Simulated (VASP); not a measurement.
# ZrPb (Fm-3m) in VASP: notebook

ZrPb is run at these levels: LDA; tasks: single point.

Program: VASP 6.6.1. These are calculated values, not measurements. Logs are shortened: lines on timing, memory, paths and dates and some standing lists are left out, and cuts for length are marked.

## Step 1: The cell of the first run

The structure is cubic, space group Fm-3m (No. 225). Conventional cell: a = 5.896 Å, b = 5.896 Å, c = 5.896 Å, α = 90.00°, β = 90.00°, γ = 90.00°. Zr (site symmetry m-3m) has 6 Pb at 2.95 Å within 3.9 Å. Within 3.9 Å of Pb (site symmetry m-3m) lie 6 Zr at 2.95 Å.

## Step 2: Single point, LDA

The input, INCAR:

```
PREC = Accurate
ENCUT = 500
EDIFF = 1E-6
ISMEAR = 0
SIGMA = 0.05
LREAL = False
LASPH = True
NELM = 120
ALGO = Normal
ISIF = 2
LWAVE = False
LCHARG = False
GGA = CA
NBANDS = 20
GGA_COMPAT = False
```

The input, KPOINTS:

```
Automatic mesh
0
Gamma
  6 6 6
```

The input, POSCAR:

```
ZrPb
1.0
    0.0000000000      2.9478009905      2.9478009905
    2.9478009905      0.0000000000      2.9478009905
    2.9478009905      2.9478009905      0.0000000000
Zr Pb
1 1
Direct
    0.0000000000      0.0000000000      0.0000000000
    0.5000000000      0.5000000000      0.5000000000
```

Potentials or basis: VASP PAW LDA potentials, release 64 (Zr_sv, Pb_d).

On the command line:

```sh
$ cat potpaw_LDA.64/Zr_sv/POTCAR potpaw_LDA.64/Pb_d/POTCAR > POTCAR
$ mpirun -np 1 vasp_std > vasp.out
```

OUTCAR:

```text
PREC = Accurate
   ENCUT = 500
   EDIFF = 1E-6
   ISMEAR = 0
   LREAL = False
   LASPH = True
   NELM = 120
   ISIF = 2
   GGA = CA

 ion  position               nearest neighbor table
   1  0.000  0.000  0.000-   2 2.95   2 2.95   2 2.95   2 2.95   2 2.95   2 2.95
   2  0.500  0.500  0.500-   1 2.95   1 2.95   1 2.95   1 2.95   1 2.95   1 2.95

  LATTYP: Found a face centered cubic cell.
 ALAT       =     5.8956019810

  Lattice vectors:

 A1 = (   0.0000000000,   2.9478009905,   2.9478009905)
 A2 = (   2.9478009905,   0.0000000000,   2.9478009905)
 A3 = (   2.9478009905,   2.9478009905,   0.0000000000)

Analysis of symmetry for initial positions (statically):
=====================================================================
 Subroutine PRICEL returns:
 Original cell was already a primitive cell.

 Routine SETGRP: Setting up the symmetry group for a
 face centered cubic supercell.

 Subroutine GETGRP returns: Found 48 space group operations
 (whereof 48 operations were pure point group operations)
 out of a pool of 48 trial point group operations.

The static configuration has the point symmetry O_h .

Analysis of symmetry for dynamics (positions and initial velocities):
=====================================================================
 Subroutine PRICEL returns:
 Original cell was already a primitive cell.

 Routine SETGRP: Setting up the symmetry group for a
 face centered cubic supercell.

 Subroutine GETGRP returns: Found 48 space group operations
 (whereof 48 operations were pure point group operations)
 out of a pool of 48 trial point group operations.

The dynamic configuration has the point symmetry O_h .

 Subroutine INISYM returns: Found 48 space group operations
 (whereof 48 operations are pure point group operations),
 and found     1 'primitive' translations

----------------------------------------------------------------------------------------

                                     Primitive cell

  volume of cell :      51.2300

  direct lattice vectors                    reciprocal lattice vectors
     0.000000000  2.947800991  2.947800991    -0.169617963  0.169617963  0.169617963
     2.947800991  0.000000000  2.947800991     0.169617963 -0.169617963  0.169617963
     2.947800991  2.947800991  0.000000000     0.169617963  0.169617963 -0.169617963

  length of vectors
     4.168820140  4.168820140  4.168820140     0.293786930  0.293786930  0.293786930

  position of ions in fractional coordinates (direct lattice)
     0.000000000  0.000000000  0.000000000
     0.500000000  0.500000000  0.500000000

  ion indices of the primitive-cell ions
   primitive index   ion index
                 1           1
                 2           2

----------------------------------------------------------------------------------------

 KPOINTS: Automatic mesh

Automatic generation of k-mesh.
 Grid dimensions read from file:
 generate k-points for:    6    6    6

 Generating k-lattice:

  Cartesian coordinates                     Fractional coordinates (reciprocal lattice)
    -0.028269661  0.028269661  0.028269661     0.166666667  0.000000000  0.000000000
     0.028269661 -0.028269661  0.028269661     0.000000000  0.166666667  0.000000000
     0.028269661  0.028269661 -0.028269661     0.000000000  0.000000000  0.166666667

  Length of vectors
     0.048964488  0.048964488  0.048964488

  Shift w.r.t. Gamma in fractional coordinates (k-lattice)
     0.000000000  0.000000000  0.000000000

 Subroutine IBZKPT returns following result:
 ===========================================

 Found     16 irreducible k-points:

 Following reciprocal coordinates:
            Coordinates               Weight
  0.000000  0.000000  0.000000      1.000000
  0.166667  0.000000  0.000000      8.000000
  0.333333  0.000000  0.000000      8.000000
  0.500000  0.000000  0.000000      4.000000
  0.166667  0.166667  0.000000      6.000000
  0.333333  0.166667  0.000000     24.000000
[... 8 lines left out ...]
 -0.333333  0.333333  0.166667     24.000000
 -0.333333  0.500000  0.166667     12.000000
   k-points           NKPTS =     16   k-points in BZ     NKDIM =     16   number of bands    NBANDS=     20
   number of dos      NEDOS =    301   number of ions     NIONS =      2
   total plane-waves  NPLWV =  27000
   dimension x,y,z NGX =    30 NGY =   30 NGZ =   30
   dimension x,y,z NGXF=    60 NGYF=   60 NGZF=   60
   ions per type =               1   1
   NGX,Y,Z   is equivalent  to a cutoff of  11.96, 11.96, 11.96 a.u.
   NGXF,Y,Z  is equivalent  to a cutoff of  23.93, 23.93, 23.93 a.u.
 SYSTEM =  unknown system
   PREC   = accura    normal or accurate (medium, high low for compatibility)
   ISTART =      0    job   : 0-new  1-cont  2-samecut
   ICHARG =      2    charge: 1-file 2-atom 10-const
   ISPIN  =      1    spin polarized calculation?
   LNONCOLLINEAR =      F non collinear calculations
   LSORBIT =      F    spin-orbit coupling
   LASPH  =      T    aspherical Exc in radial PAW
   ENCUT  =  500.0 eV  36.75 Ry    6.06 a.u.   7.60  7.60  7.60*2*pi/ulx,y,z
   NELM   =    120;   NELMIN=  2; NELMDL= -5     # of ELM steps
   EDIFF  = 0.1E-05   stopping-criterion for ELM
   LREAL  =      F    real-space projection
   EDIFFG = 0.1E-04   stopping-criterion for IOM
   NSW    =      0    number of steps for IOM
   IBRION =     -1    ionic relax: 0-MD 1-quasi-New 2-CG
   NFREE  =      0    steps in history (QN), initial steepest desc. (CG)
   ISIF   =      2    stress and relaxation
   ISYM   =      2    0-nonsym 1-usesym 2-fastsym
   POTIM  = 0.5000    time-step for ionic-motion
   TEBEG  =    0.0;   TEEND  =   0.0 temperature during run
   PSTRESS=    0.0 pullay stress
   NELECT =      26.0000    total number of electrons
   NUPDOWN=      -1.0000    fix difference up-down
   EMIN   =  10.00;   EMAX   =-10.00  energy-range for DOS
   EFERMI =   0.00;   METHOD = LEGACY
   ISMEAR =     0;   SIGMA  =   0.05  broadening in eV -4-tet -1-fermi 0-gaus
   EFERMI_NEDOS =   21; number of points for ismear=-14 and -15
   IALGO  =     38    algorithm
   IMIX   =      4    mixing-type and parameters
     AMIX     =   0.40;   BMIX     =  1.00
     AMIX_MAG =   1.60;   BMIX_MAG =  1.00
  volume/ion in A,a.u.               =      25.62       172.86
  Fermi-wavevector in a.u.,A,eV,Ry     =   1.305843  2.467686 23.201024  1.705227
  Thomas-Fermi vector in A             =   2.436685
   LORBIT       =      0    0 simple, 1 ext, 2 COOP (PROOUT), +10 PAW based schemes
   GGA     = CA    functional components
   LHFCALC =     F    Hartree Fock is set to
   AEXX    =    0.0000 exact exchange contribution
   IVDW    =     0    specifies the selected vdW correction
   LEPSILON=     F    determine dielectric tensor
   LRPA    =     F    only Hartree local field effects (RPA)
 non-spin polarized calculation
 Gauss-broadening in eV      SIGMA  =   0.05
  energy-cutoff  :      500.00
  volume of cell :       51.23
 maximum number of plane-waves:      1315
   NGX = 15   NGY = 15   NGZ = 15

 number of electron      26.0000005 magnetization

 Free energy of the ion-electron system (eV)
  ---------------------------------------------------
  ext. energy  EPLUGINS =         0.00000000
  ---------------------------------------------------
  free energy    TOTEN  =       -13.79445625 eV

  energy without entropy =      -13.79197790  energy(sigma->0) =      -13.79321708

 E-fermi :   8.1350     XC(G=0): -10.9845

 val. band max:        8.1164231956   @ k =   0.1667   0.1667   0.0000
 cond. band min:       8.4465342196   @ k =   0.0000   0.0000   0.0000
 fundamental gap:      0.3301110240
 Fermi energy:         8.1350091009

 k-point     1 :       0.0000    0.0000    0.0000
  band No.  band energies     occupation
      1     -41.0199      2.00000
      2     -19.1727      2.00000
      3     -19.1727      2.00000
      4     -19.1727      2.00000
      5      -8.4138      2.00000
      6      -8.4138      2.00000
[... 12 lines left out ...]
     19      13.7132      0.00000
     20      14.7141      0.00000

 k-point     2 :       0.1667    0.0000    0.0000
  band No.  band energies     occupation
      1     -41.0186      2.00000
      2     -19.1957      2.00000
      3     -19.1792      2.00000
      4     -19.1792      2.00000
      5      -8.3868      2.00000
      6      -8.3868      2.00000
[... 12 lines left out ...]
     19      15.1191      0.00000
     20      15.7441      0.00000

 k-point     3 :       0.3333    0.0000    0.0000
  band No.  band energies     occupation
      1     -41.0161      2.00000
      2     -19.2411      2.00000
      3     -19.1923      2.00000
      4     -19.1923      2.00000
      5      -8.3338      2.00000
      6      -8.3338      2.00000
[... 12 lines left out ...]
     19      14.7092      0.00000
     20      16.7584      0.00000

 k-point     4 :       0.5000    0.0000    0.0000
  band No.  band energies     occupation
      1     -41.0149      2.00000
      2     -19.2635      2.00000
      3     -19.1988      2.00000
      4     -19.1988      2.00000
      5      -8.3084      2.00000
      6      -8.3084      2.00000
[... 12 lines left out ...]
     19      15.5112      0.00000
     20      16.1593      0.00000

 k-point     5 :       0.1667    0.1667    0.0000
  band No.  band energies     occupation
      1     -41.0183      2.00000
      2     -19.2017      2.00000
      3     -19.1802      2.00000
      4     -19.1802      2.00000
      5      -8.4039      2.00000
      6      -8.3667      2.00000
[... 12 lines left out ...]
     19      15.6685      0.00000
     20      16.7724      0.00000
[... 169 lines left out ...]
      6      -8.3740      2.00000
[... 12 lines left out ...]
     19      12.8283      0.00000
     20      18.0222      0.00000

 k-point    14 :       0.5000    0.3333    0.1667
  band No.  band energies     occupation
      1     -41.0148      2.00000
      2     -19.2400      2.00000
      3     -19.2047      2.00000
      4     -19.2014      2.00000
      5      -8.3701      2.00000
      6      -8.3256      2.00000
[... 12 lines left out ...]
     19      15.5040      0.00000
     20      17.0964      0.00000

 k-point    15 :      -0.3333    0.3333    0.1667
  band No.  band energies     occupation
      1     -41.0141      2.00000
      2     -19.2387      2.00000
      3     -19.2169      2.00000
      4     -19.2064      2.00000
      5      -8.3713      2.00000
      6      -8.3170      2.00000
[... 12 lines left out ...]
     19      15.4931      0.00000
     20      17.6340      0.00000

 k-point    16 :      -0.3333    0.5000    0.1667
  band No.  band energies     occupation
      1     -41.0139      2.00000
      2     -19.2333      2.00000
      3     -19.2127      2.00000
      4     -19.2124      2.00000
      5      -8.3930      2.00000
      6      -8.3351      2.00000
[... 12 lines left out ...]
     19      15.1284      0.00000
     20      17.7693      0.00000

------------------------ aborting loop because EDIFF is reached ----------------------------------------

  FORCE on cell =-STRESS in cart. coord.  units (eV):
  Direction    XX          YY          ZZ          XY          YZ          ZX
  --------------------------------------------------------------------------------------
  -------------------------------------------------------------------------------------
  Total       -1.0605552     -1.0605552     -1.0605552      0.0000000      0.0000000      0.0000000
  in kB      -33.1680068    -33.1680068    -33.1680068      0.0000000      0.0000000      0.0000000
  external PRESSURE =     -33.1680068 kB  Pullay stress =       0.0000000 kB

 VOLUME and BASIS-vectors are now :
 -----------------------------------------------------------------------------
  energy-cutoff  :      500.00
  volume of cell :       51.23
      direct lattice vectors                 reciprocal lattice vectors
     0.000000000  2.947800991  2.947800991    -0.169617963  0.169617963  0.169617963
     2.947800991  0.000000000  2.947800991     0.169617963 -0.169617963  0.169617963
     2.947800991  2.947800991  0.000000000     0.169617963  0.169617963 -0.169617963

 POSITION                                       TOTAL-FORCE (eV/Angst)
 -----------------------------------------------------------------------------------
      0.00000      0.00000      0.00000        -0.000000      0.000000      0.000000
      2.94780      2.94780      2.94780         0.000000     -0.000000     -0.000000
 -----------------------------------------------------------------------------------
    total drift:                                0.000000      0.000000      0.000000

  FREE ENERGIE OF THE ION-ELECTRON SYSTEM (eV)
  ---------------------------------------------------
  free  energy   TOTEN  =       -13.7944562549 eV

  energy  without entropy=      -13.7919779022  energy(sigma->0) =      -13.79321708
```

Wall time 14 s (1 thread of Intel Xeon (Emerald Rapids), shared host); peak memory 0.15 GiB.

Results:

```yaml
Free_energy: -13.7945 eV
Pressure: -3.3 GPa
Band_gap_on_the_k_mesh: zero (bands 13 and 14 overlap by 0.39 eV)
```

Caveat: the cell stands under tension; spin-orbit coupling is left out, which moves the levels of the heavy elements.

## Step 3: Single point, LDA (23.96 Å³/atom)

This run uses another cell than the first one, of 23.96 Å³/atom.

The input, INCAR:

```
  PREC = Accurate
  ENCUT = 500
  EDIFF = 1E-6
  ISMEAR = -1
  SIGMA = 0.15
  LREAL = False
  LASPH = True
  NELM = 120
  ALGO = Normal
  ISIF = 2
  LWAVE = False
  LCHARG = False
  GGA = CA
  NBANDS = 20
  GGA_COMPAT = False
```

The input, KPOINTS:

```
regular mesh
0
Gamma
  12 12 12
```

The input, POSCAR:

```
ZrPb
1.0
    0.0000000000      2.8827000000      2.8827000000
    2.8827000000      0.0000000000      2.8827000000
    2.8827000000      2.8827000000      0.0000000000
Zr Pb
1 1
Direct
    0.0000000000      0.0000000000      0.0000000000
    0.5000000000      0.5000000000      0.5000000000
```

Potentials or basis: VASP PAW LDA potentials, release 64 (Zr_sv, Pb_d).

On the command line:

```sh
$ cat potpaw_LDA.64/Zr_sv/POTCAR potpaw_LDA.64/Pb_d/POTCAR > POTCAR
$ mpirun -np 1 vasp_std > vasp.out
```

Wall time 64 s (1 thread of Intel Xeon 8481C, shared host); peak memory 0.2 GiB.

Results (log left out):

- Free energy: -13.8346 eV
- Pressure: 3.2 GPa
- Band gap on the k mesh: zero (bands 13 and 14 overlap by 0.56 eV)

Levels at points of the mesh, in eV from the Fermi level:
```csv
k point,band 11,band 12,band 13,band 14,band 15,band 16
"(0.00, 0.00, 0.00)",0.21,0.21,0.21,1.18,1.18,2.98
"(0.50, 0.00, 0.00)",-4.80,-2.03,-2.03,1.49,1.49,2.16
"(0.50, 0.50, 0.00)",-2.93,-1.19,0.32,0.32,1.86,2.14
```

Caveat: the cell stands under pressure; spin-orbit coupling is left out, which moves the levels of the heavy elements.

(Part 1 of 2 ends here.)

The gap in the log of VASP goes by the Fermi energy; the results here count the filled bands.